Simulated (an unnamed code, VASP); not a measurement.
# One calculation of SnS2, two programs

Contents of INCAR:

```
SYSTEM = SnS2
  ALGO = Normal
  DIPOL = 0.5 0.5 0.500
  EDIFF = 1E-6
  ENCUT = 400
  GGA = PE
  GGA_COMPAT = .False.
  IDIPOL = 3
  ISIF = 2
  ISMEAR = 0
  IVDW = 12
  LASPH = .True.
  LCHARG = .True.
  LDIPOL = .True.
  LELF = .True.
  LREAL = .False.
  LVACPOTAV = .True.
  LVHAR = .True.
  LWAVE = .False.
  NBANDS = 20
  NELM = 120
  NELMDL = -8
  PREC = Accurate
  SIGMA = 0.02
```

KPOINTS

```
k-points
0
Gamma
  9 9 1
  0 0 0
```

POSCAR

```
SnS2
1.0
    3.5180000000      0.0000000000      0.0000000000
   -1.7590000000      3.0466773705      0.0000000000
    0.0000000000      0.0000000000     31.9155374534
S Sn
2 1
Direct
    0.0000000000      0.0000000000      0.4535166283
    0.6666666667      0.3333333333      0.5465120856
    0.3333333333      0.6666666667      0.5000147042
```

Input for the unnamed code:

```yaml
crystal:
  lattice:
    - [3.518, 0.0, 0.0]
    - [-1.759, 3.0466773705, 0.0]
    - [0.0, 0.0, 31.9155374534]
  atoms:
    - { symbol: S, position: [0.0, 0.0, 0.4535166283] }
    - { symbol: Sn, position: [0.3333333333, 0.6666666667, 0.5000147042] }
    - { symbol: S, position: [0.6666666667, 0.3333333333, 0.5465120856] }
  periodic: [true, true, false]
basis:
  ecutwfc: 420
kpoints:
  mp_grid: { grid: [9, 9, 1] }
hamiltonian:
  xc: pbe
  dispersion: d3bj
scf:
  occupations: { method: gaussian, width: 0.02 }
output:
  forces: true
  stress: true
  eigenvalues: true
```

Alike in both runs: task single point; functional PBE; dispersion D3(BJ); k mesh 9 × 9 × 1; occupations gaussian, width 0.02 eV; no spin polarisation.

```csv
,VASP,unnamed code
version,VASP 6.6.1,unnamed code
potentials or method,"VASP PAW PBE potentials, release 64 (S, Sn_d), cutoff 400 eV","scalar-relativistic, plane waves, PAW"
valence electrons in the cell,26,26
```

The unnamed code gave:

- gap on the k mesh at the Fermi level (eV): 1.68
- least direct gap on the mesh (eV): 2.04
- rms of the force components (eV/Å): 0.305

Question: Estimate VASP's values.

Answer: gap on the k mesh at the Fermi level (eV): 1.68; least direct gap on the mesh (eV): 2.04; rms of the force components (eV/Å): 0.302.

The unnamed code's warnings: structure snapped to symmetry.

How long it took:

|  | unnamed code | VASP |
| --- | --- | --- |
| wall time | 4.1 s | not given |
| run on | 1 thread | 1 core |
| processor | Intel Xeon Platinum 8488C (Sapphire Rapids) | Intel Xeon 6975P-C (Granite Rapids) |
| launch command | `dft run input.yaml --threads 1 --pin off --max-ram 3072MiB --backend cpu --events-out ev --progress --plain --runs-dir out` | `mpirun -np 1 vasp_std > vasp.out` |

Each run was timed once on a shared host, so it is rough. A time includes anything else that the run computed. The unnamed code was a development build.
